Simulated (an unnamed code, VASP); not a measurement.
Given: the input of a run of VASP 6.6.1 on H.

The input INCAR:

```
PREC = Accurate ; ENCUT = 600
EDIFF = 1E-6 ; ISMEAR = 0
SIGMA = 0.1 ; LREAL = False
LASPH = True ; NELM = 60
ALGO = Normal ; ISIF = 3
LWAVE = False ; LCHARG = False
GGA = PS ; IBRION = 2
NSW = 80 ; EDIFFG = -0.005
```

Contents of KPOINTS:

```
regular mesh
0
Gamma
  10 10 11
```

Contents of POSCAR:

```
H
1.0
    3.1559298000      0.0000000000      0.0000000000
   -0.4706259817      3.1206416148      0.0000000000
   -1.3426519094     -1.5603208076      2.3921909895
H
2
Direct
    0.0408070000      0.1163320000      0.9971720000
    0.8913900000      0.9295170000      0.9622590000
```

Potentials or basis: VASP PAW PBE potentials, release 64 (H).

Run with:

```sh
$ cat potpaw_PBE.64/H/POTCAR > POTCAR
$ mpirun -np 1 vasp_std > vasp.out
```

Problem. Set up the same calculation for the unnamed code. Potentials there: all-electron LAPW, scalar-relativistic.

Solution. As run (the cutoff follows the program's own potentials):

File input.yaml:

```yaml
crystal:
  lattice:
    - [3.1559298, 0.0, 0.0]
    - [-0.4706259817, 3.1206416148, 0.0]
    - [-1.3426519094, -1.5603208076, 2.3921909895]
  atoms:
    - { symbol: H, position: [0.040807, 0.116332, 0.997172] }
    - { symbol: H, position: [0.89139, 0.929517, 0.962259] }
kpoints:
  mp_grid: { grid: [10, 10, 11] }
scf:
  occupations: { method: gaussian, width: 0.1 }
hamiltonian:
  xc: pbesol
  pseudopotentials: { kind: all_electron, lapw: { basis_error: 0.001 } }
output:
  forces: true
  stress: true
relax:
  f_tol: 0.005
  max_steps: 60
  cell: {}
```

Potentials or basis: all-electron LAPW, scalar-relativistic.

Run with:

```console
$ dft run input.yaml --threads 1 --pin off --max-ram 3072MiB --backend cpu --events-out ev --progress --plain --runs-dir out
```

Both were run:

|  | VASP | unnamed code | unnamed code less VASP |
| --- | --- | --- | --- |
| relaxed volume (Å³/atom) | 12.68 | 13.75 | +1.066 |
| relaxed length of the cell vector where the two differ most in proportion (Å) | 3.202 | 3.341 | +0.1388 |

VASP's potentials were made for PBE, not for PBEsol. One of these differences is far larger than is usual between the two programs; its cause wasn't traced. The unnamed code ran all-electron here, and VASP with PAW potentials.

Noted on the unnamed code's run: the volume moved by over 15 %.

Cost of the runs:

- unnamed code: 235 s of wall time on 1 thread of an Intel Xeon at 2.7 GHz, started by `dft run input.yaml --threads 1 --pin off --max-ram 3072MiB --backend cpu --events-out ev --progress --plain --runs-dir out`.

Each time is that of a single run on a shared host, so it is rough. The unnamed code's time covers its whole relaxation, of 9 steps. The unnamed code was a development build. These times show the scale of the cost.
